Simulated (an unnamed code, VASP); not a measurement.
## One calculation of SiCl3, two programs

Contents of INCAR:

```
ALGO = Normal ; EDIFF = 1E-6
EDIFFG = -0.04 ; ENCUT = 600
GGA = PE ; IBRION = 2
ISIF = 3 ; ISMEAR = 0
LASPH = T ; LCHARG = F
LREAL = F ; LWAVE = F
NELM = 100 ; NSW = 90
PREC = Accurate ; SIGMA = 0.1
```

The input KPOINTS:

```
k-points
0
Gamma
  3 3 4
```

File POSCAR:

```
SiCl3
1.0
    6.2762372939      0.0000000000      0.0000000000
   -3.1381186470      5.4353809367      0.0000000000
    0.0000000000      0.0000000000      6.7614090984
Si Cl
2 6
Direct
    0.3333333333      0.6666666667      0.2500000000
    0.6666666667      0.3333333333      0.7500000000
    0.0455000000      0.3763000000      0.2500000000
    0.6692000000      0.0455000000      0.7500000000
    0.6237000000      0.6692000000      0.2500000000
    0.9545000000      0.6237000000      0.7500000000
    0.3308000000      0.9545000000      0.2500000000
    0.3763000000      0.3308000000      0.7500000000
```

Input for the unnamed code:

```yaml
crystal:
  lattice:
    - [6.2762372939, 0.0, 0.0]
    - [-3.138118647, 5.4353809367, 0.0]
    - [0.0, 0.0, 6.7614090984]
  atoms:
    - { symbol: Si, position: [0.3333333333, 0.6666666667, 0.25] }
    - { symbol: Si, position: [0.6666666667, 0.3333333333, 0.75] }
    - { symbol: Cl, position: [0.0455, 0.3763, 0.25] }
    - { symbol: Cl, position: [0.6692, 0.0455, 0.75] }
    - { symbol: Cl, position: [0.6237, 0.6692, 0.25] }
    - { symbol: Cl, position: [0.9545, 0.6237, 0.75] }
    - { symbol: Cl, position: [0.3308, 0.9545, 0.25] }
    - { symbol: Cl, position: [0.3763, 0.3308, 0.75] }
basis:
  ecutwfc: 420
kpoints:
  mp_grid: { grid: [3, 3, 4] }
hamiltonian:
  xc: pbe
scf:
  occupations: { method: gaussian, width: 0.1 }
  lower_state_search: "off"
output:
  forces: true
  stress: true
  eigenvalues: true
relax:
  adjacent_minimum: "off"
  f_tol: 0.04
  max_steps: 70
  cell: { stress_tol: 0.4 }
```

Alike in both runs: task relaxation of cell and atoms; functional PBE; k mesh 3 × 3 × 4; occupations gaussian, width 0.1 eV; no spin polarisation.

```csv
,VASP,unnamed code
version,VASP 6.6.1,unnamed code
potentials or method,"VASP PAW PBE potentials, release 64 (Si, Cl), cutoff 600 eV","scalar-relativistic, plane waves, PAW"
valence electrons in the cell,50,50
```

```tsv
	VASP	unnamed code	unnamed code less VASP
gap on the k mesh at the Fermi level, each at its own relaxed structure (eV)	none	none	-
relaxed volume (Å³/atom)	38.29	38.78	+0.483
relaxed cell length with the largest relative difference (Å)	7.212	7.260	+0.0479
```

A gap of «none» marks a metal or a gap that the smearing closes.

The k mesh is coarse, so the values compare programs but aren't converged. Noted on VASP's run: the volume moved by over 15 %.

Run times:

- unnamed code: 34 s of wall time on 1 thread of an Intel Xeon 6975P-C (Granite Rapids), started by `dft run input.yaml --threads 1 --pin off --max-ram 2560MiB --backend cpu --events-out ev --progress --plain --runs-dir out`.

Each run was timed once on a host shared with other jobs, which can slow it. The unnamed code's time covers its whole relaxation, of 11 steps. The unnamed code was a development build. These times show the scale of the cost.
